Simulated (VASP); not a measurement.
# Ni (Fm-3m) in VASP: single point with PBE

Aim: the single point of Ni with PBE.

All numbers are computed with VASP 6.6.1; they aren't measurements. Logs are shortened: lines on timing, memory, paths and dates and some standing lists are left out, and cuts for length are marked.

**1. The cell of the first run**

It takes space group Fm-3m (No. 225, cubic). The conventional cell has a = 3.536 Å, b = 3.536 Å, c = 3.536 Å, α = 90.00°, β = 90.00°, γ = 90.00°. Ni (site symmetry m-3m) has 12 Ni at 2.50 Å within 3.3 Å.

**2. Single point, PBE**

Contents of INCAR:

```
PREC = Accurate
ENCUT = 600
EDIFF = 1E-6
ISMEAR = -1
SIGMA = 0.1
LREAL = False
LASPH = True
NELM = 120
ALGO = Normal
ISIF = 2
LWAVE = False
LCHARG = True
GGA = PE
LELF = True
LVHAR = True
NBANDS = 17
ISYM = 0
GGA_COMPAT = False
```

Contents of KPOINTS:

```
regular mesh
0
Gamma
  15 9 12
```

Contents of POSCAR:

```
Ni
1.0
    0.0000000000     -1.7678000000     -1.7678000000
   -3.5356000000     -1.7678000000     -1.7678000000
    0.0000000000      1.7678000000     -1.7678000000
Ni
2
Direct
    0.0000000000      0.0000000000      0.0000000000
    0.0000000000      0.5000000000      0.5000000000
```

Potentials or basis: VASP PAW PBE potentials, release 64 (Ni).

Run with:

```sh
$ cat potpaw_PBE.64/Ni/POTCAR > POTCAR
$ mpirun -np 1 vasp_std > vasp.out
```

OUTCAR:

```text
PREC = Accurate
   ENCUT = 600
   EDIFF = 1E-6
   ISMEAR = -1
   LREAL = False
   LASPH = True
   NELM = 120
   ISIF = 2
   GGA = PE
   ISYM = 0

 ion  position               nearest neighbor table
   1  0.000  0.000  0.000-   2 2.50   2 2.50   2 2.50   2 2.50   2 2.50   2 2.50   2 2.50   2 2.50

   2  0.000  0.500  0.500-   1 2.50   1 2.50   1 2.50   1 2.50   1 2.50   1 2.50   1 2.50   1 2.50

IMPORTANT INFORMATION: All symmetrisations will be switched off!
NOSYMM: (Re-)initialisation of all symmetry stuff for point group C_1.

----------------------------------------------------------------------------------------

                                     Primitive cell

  volume of cell :      22.0983

  direct lattice vectors                    reciprocal lattice vectors
     0.000000000 -1.767800000 -1.767800000     0.282837425 -0.282837425 -0.282837425
    -3.535600000 -1.767800000 -1.767800000    -0.282837425  0.000000000  0.000000000
     0.000000000  1.767800000 -1.767800000     0.000000000  0.282837425 -0.282837425

  length of vectors
     2.500046736  4.330207967  2.500046736     0.489888790  0.282837425  0.399992522

  position of ions in fractional coordinates (direct lattice)
     0.000000000  0.000000000  0.000000000
     0.000000000  0.500000000  0.500000000

  ion indices of the primitive-cell ions
   primitive index   ion index
                 1           1
                 2           2

----------------------------------------------------------------------------------------

 KPOINTS: regular mesh

Automatic generation of k-mesh.
 Grid dimensions read from file:
 generate k-points for:   15    9   12

 Generating k-lattice:

  Cartesian coordinates                     Fractional coordinates (reciprocal lattice)
     0.018855828 -0.018855828 -0.018855828     0.066666667  0.000000000  0.000000000
    -0.031426381  0.000000000  0.000000000     0.000000000  0.111111111  0.000000000
     0.000000000  0.023569785 -0.023569785     0.000000000  0.000000000  0.083333333

  Length of vectors
     0.032659253  0.031426381  0.033332710

  Shift w.r.t. Gamma in fractional coordinates (k-lattice)
     0.000000000  0.000000000  0.000000000

 -----------------------------------------------------------------------------
|                                                                             |
|           W    W    AA    RRRRR   N    N  II  N    N   GGGG   !!!           |
|           W    W   A  A   R    R  NN   N  II  NN   N  G    G  !!!           |
|           W    W  A    A  R    R  N N  N  II  N N  N  G       !!!           |
|           W WW W  AAAAAA  RRRRR   N  N N  II  N  N N  G  GGG   !            |
|           WW  WW  A    A  R   R   N   NN  II  N   NN  G    G                |
|           W    W  A    A  R    R  N    N  II  N    N   GGGG   !!!           |
|                                                                             |
|     Your reciprocal lattice and k-lattice belong to different lattice       |
|     classes:                                                                |
|                                                                             |
|        The reciprocal lattice is simple tetragonal,                         |
|        whereas your k-lattice is simple monoclinic.                         |
|                                                                             |
|     Results are often still useful ...                                      |
|                                                                             |
 -----------------------------------------------------------------------------

 WARNING: IBZKPT: internal override: KBLOWUP is changed to .FALSE.
      ... skipping the blow-up phase ...

 Subroutine IBZKPT returns following result:
 ===========================================

 Found    811 irreducible k-points:

 Following reciprocal coordinates:
            Coordinates               Weight
  0.000000  0.000000  0.000000      1.000000
  0.066667  0.000000  0.000000      2.000000
  0.133333  0.000000  0.000000      2.000000
  0.200000  0.000000  0.000000      2.000000
  0.266667  0.000000  0.000000      2.000000
  0.333333  0.000000  0.000000      2.000000
[... 16 lines left out ...]
 -0.066667  0.111111  0.000000      2.000000
  0.000000  0.222222  0.000000      2.000000
 [... further k-points ...]
   k-points           NKPTS =    811   k-points in BZ     NKDIM =    811   number of bands    NBANDS=     17
   number of dos      NEDOS =    301   number of ions     NIONS =      2
   total plane-waves  NPLWV =  14400
   dimension x,y,z NGX =    20 NGY =   36 NGZ =   20
   dimension x,y,z NGXF=    40 NGYF=   72 NGZF=   40
   ions per type =               2
   NGX,Y,Z   is equivalent  to a cutoff of  13.30, 13.82, 13.30 a.u.
   NGXF,Y,Z  is equivalent  to a cutoff of  26.60, 27.64, 26.60 a.u.
 SYSTEM =  unknown system
   PREC   = accura    normal or accurate (medium, high low for compatibility)
   ISTART =      0    job   : 0-new  1-cont  2-samecut
   ICHARG =      2    charge: 1-file 2-atom 10-const
   ISPIN  =      1    spin polarized calculation?
   LNONCOLLINEAR =      F non collinear calculations
   LSORBIT =      F    spin-orbit coupling
   LASPH  =      T    aspherical Exc in radial PAW
   ENCUT  =  600.0 eV  44.10 Ry    6.64 a.u.   4.99  8.65  4.99*2*pi/ulx,y,z
   NELM   =    120;   NELMIN=  2; NELMDL= -5     # of ELM steps
   EDIFF  = 0.1E-05   stopping-criterion for ELM
   LREAL  =      F    real-space projection
   EDIFFG = 0.1E-04   stopping-criterion for IOM
   NSW    =      0    number of steps for IOM
   IBRION =     -1    ionic relax: 0-MD 1-quasi-New 2-CG
   NFREE  =      0    steps in history (QN), initial steepest desc. (CG)
   ISIF   =      2    stress and relaxation
   ISYM   =      0    0-nonsym 1-usesym 2-fastsym
   POTIM  = 0.5000    time-step for ionic-motion
   TEBEG  =    0.0;   TEEND  =   0.0 temperature during run
   PSTRESS=    0.0 pullay stress
   NELECT =      20.0000    total number of electrons
   NUPDOWN=      -1.0000    fix difference up-down
   EMIN   =  10.00;   EMAX   =-10.00  energy-range for DOS
   EFERMI =   0.00;   METHOD = LEGACY
   ISMEAR =    -1;   SIGMA  =   0.10  broadening in eV -4-tet -1-fermi 0-gaus
   EFERMI_NEDOS =   21; number of points for ismear=-14 and -15
   IALGO  =     38    algorithm
   IMIX   =      4    mixing-type and parameters
     AMIX     =   0.40;   BMIX     =  1.00
     AMIX_MAG =   1.60;   BMIX_MAG =  1.00
  volume/ion in A,a.u.               =      11.05        74.56
  Fermi-wavevector in a.u.,A,eV,Ry     =   1.583550  2.992475 34.118373  2.507630
  Thomas-Fermi vector in A             =   2.683303
   LORBIT       =      0    0 simple, 1 ext, 2 COOP (PROOUT), +10 PAW based schemes
   GGA     = PE    functional components
   LHFCALC =     F    Hartree Fock is set to
   AEXX    =    0.0000 exact exchange contribution
   IVDW    =     0    specifies the selected vdW correction
   LEPSILON=     F    determine dielectric tensor
   LRPA    =     F    only Hartree local field effects (RPA)
 non-spin polarized calculation
  energy-cutoff  :      600.00
  volume of cell :       22.10
 maximum number of plane-waves:       756
   NGX =  9   NGY = 17   NGZ =  9

 number of electron      19.9999992 magnetization

 Free energy of the ion-electron system (eV)
  ---------------------------------------------------
  ext. energy  EPLUGINS =         0.00000000
  ---------------------------------------------------
  free energy    TOTEN  =       -10.92739699 eV

  energy without entropy =      -10.75115196  energy(sigma->0) =      -10.83927448

 E-fermi :   8.9953     XC(G=0): -13.1630

 val. band max:        8.9951916446   @ k =   0.2000   0.1111   0.0000
 cond. band min:       8.9994552892   @ k =   0.2667   0.1111   0.5000
 fundamental gap:      0.0042636447
 Fermi energy:         8.9952593838

 k-point     1 :       0.0000    0.0000    0.0000
  band No.  band energies     occupation
      1       0.2384      2.00000
      2       4.7932      2.00000
      3       5.3734      2.00000
      4       7.1638      2.00000
      5       7.1645      2.00000
      6       7.1651      2.00000
[... 9 lines left out ...]
     16      28.7822      0.00000
     17      32.1782      0.00000

 k-point     2 :       0.0667    0.0000    0.0000
  band No.  band energies     occupation
      1       0.4103      2.00000
      2       4.8559      2.00000
      3       5.4283      2.00000
      4       7.1180      2.00000
      5       7.2024      2.00000
      6       7.2035      2.00000
[... 9 lines left out ...]
     16      29.4069      0.00000
     17      32.0721      0.00000

 k-point     3 :       0.1333    0.0000    0.0000
  band No.  band energies     occupation
      1       0.9159      2.00000
      2       5.0339      2.00000
      3       5.5822      2.00000
      4       6.9972      2.00000
      5       7.2946      2.00000
      6       7.2955      2.00000
[... 9 lines left out ...]
     16      29.3855      0.00000
     17      30.0703      0.00000

 k-point     4 :       0.2000    0.0000    0.0000
  band No.  band energies     occupation
      1       1.7181      2.00000
      2       5.2721      2.00000
      3       5.8094      2.00000
      4       6.8572      2.00000
      5       7.3673      2.00000
      6       7.3679      2.00000
[... 9 lines left out ...]
     16      26.0609      0.00000
     17      30.4900      0.00000
[... 343 lines left out ...]
      1       1.4294      2.00000
      2       4.9669      2.00000
      3       5.7310      2.00000
      4       6.8645      2.00000
      5       7.3742      2.00000
      6       7.3840      2.00000
[... 9 lines left out ...]
     16      27.5883      0.00000
     17      30.2906      0.00000

 k-point    23 :      -0.0667    0.1111    0.0000
  band No.  band energies     occupation
      1       0.7558      2.00000
      2       4.8427      2.00000
      3       5.5335      2.00000
      4       7.0055      2.00000
      5       7.2860      2.00000
      6       7.2912      2.00000
[... 9 lines left out ...]
     16      29.5466      0.00000
     17      30.8348      0.00000

 k-point    24 :       0.0000    0.2222    0.0000
  band No.  band energies     occupation
      1       0.8680      2.00000
      2       4.7376      2.00000
      3       5.5678      2.00000
      4       6.9380      2.00000
      5       7.3414      2.00000
      6       7.3420      2.00000
[... 9 lines left out ...]
     16      28.9846      0.00000
     17      31.6066      0.00000

 [... further k-points ...]

------------------------ aborting loop because EDIFF is reached ----------------------------------------

  FORCE on cell =-STRESS in cart. coord.  units (eV):
  Direction    XX          YY          ZZ          XY          YZ          ZX
  --------------------------------------------------------------------------------------
  -------------------------------------------------------------------------------------
  Total       -0.4595908     -0.4765852     -0.4765861     -0.0013597      0.0050614     -0.0013610
  in kB      -33.3213482    -34.5534764    -34.5535455     -0.0985824      0.3669652     -0.0986763
  external PRESSURE =     -34.1427900 kB  Pullay stress =       0.0000000 kB

 VOLUME and BASIS-vectors are now :
 -----------------------------------------------------------------------------
  energy-cutoff  :      600.00
  volume of cell :       22.10
      direct lattice vectors                 reciprocal lattice vectors
     0.000000000 -1.767800000 -1.767800000     0.282837425 -0.282837425 -0.282837425
    -3.535600000 -1.767800000 -1.767800000    -0.282837425  0.000000000  0.000000000
     0.000000000  1.767800000 -1.767800000     0.000000000  0.282837425 -0.282837425

 POSITION                                       TOTAL-FORCE (eV/Angst)
 -----------------------------------------------------------------------------------
      0.00000      0.00000      0.00000         0.000001      0.000000     -0.000000
     -1.76780      0.00000     -1.76780        -0.000001     -0.000000      0.000000
 -----------------------------------------------------------------------------------
    total drift:                                0.000001     -0.000000     -0.000001

  FREE ENERGIE OF THE ION-ELECTRON SYSTEM (eV)
  ---------------------------------------------------
  free  energy   TOTEN  =       -10.9273969942 eV

  energy  without entropy=      -10.7511519631  energy(sigma->0) =      -10.83927448
```

Wall time 5 min (1 thread of Oxide Virtual Turin-like, shared host); peak memory 0.37 GiB.

What came out:

```yaml
Free_energy: -10.9274 eV
Pressure: -3.4 GPa
Band_gap_on_the_k_mesh: zero (bands 10 and 11 overlap by 0.62 eV)
```

Caveat: the cell stands under tension; the run has no spin polarisation.
